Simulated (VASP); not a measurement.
Here is a VASP 6.6.1 calculation.

Contents of INCAR:

```
SYSTEM = Li2AlO
PREC     = Accurate       ! precision mode
ENCUT    = 750            ! plane-wave cutoff, eV
EDIFF    = 1E-6           ! SCF threshold, eV
ISMEAR   = 0              ! smearing method
SIGMA    = 0.1            ! smearing width, eV
LREAL    = .FALSE.        ! projectors in reciprocal space
LASPH    = .TRUE.         ! aspherical terms in the spheres
NELM     = 120            ! most SCF steps
ALGO     = Normal         ! electronic algorithm
ISIF     = 2              ! what is computed and relaxed
LWAVE    = .FALSE.        ! write WAVECAR
LCHARG   = .FALSE.        ! write CHGCAR
GGA      = PE             ! functional
NBANDS   = 16             ! bands
GGA_COMPAT= .FALSE.
```

KPOINTS

```
regular mesh
0
G
  6 6 4
  0 0 0
```

Contents of POSCAR:

```
Li2AlO
1.0
    2.8328413704      0.0000000000      0.0000000000
   -1.4164206852      2.4533125916      0.0000000000
    0.0000000000      0.0000000000      7.4870713890
Li Al O
2 1 1
Direct
    0.6666666667      0.3333333333      0.5978832733
    0.0000000000      0.0000000000      0.9448139458
    0.0000000000      0.0000000000      0.2851796654
    0.6666666667      0.3333333333      0.1400256955
```

Potentials or basis: VASP PAW PBE potentials, release 64 (Li_sv, Al, O).

Launch:

```bash
$ cat potpaw_PBE.64/Li_sv/POTCAR potpaw_PBE.64/Al/POTCAR potpaw_PBE.64/O/POTCAR > POTCAR
$ mpirun -np 1 vasp_std > vasp.out
```

(1) What does it give for the pressure?

(2) Estimate the largest force.

(3) What does it give for the band gap on the k mesh?

## Answers

(1) -0.2 GPa.

(2) 0.010 eV/Å.

(3) zero (an odd number of electrons rules out a gap without spin polarisation).

Caveat: the k points lie up to 0.43 Å⁻¹ apart, too coarse for converged energies and pressures of a metal.

Run time: the PBE single point behind this (4 atoms in its input) took 30 s (wall time) on one MPI rank of Intel Xeon 8481C. The host was shared, so the time is rough.
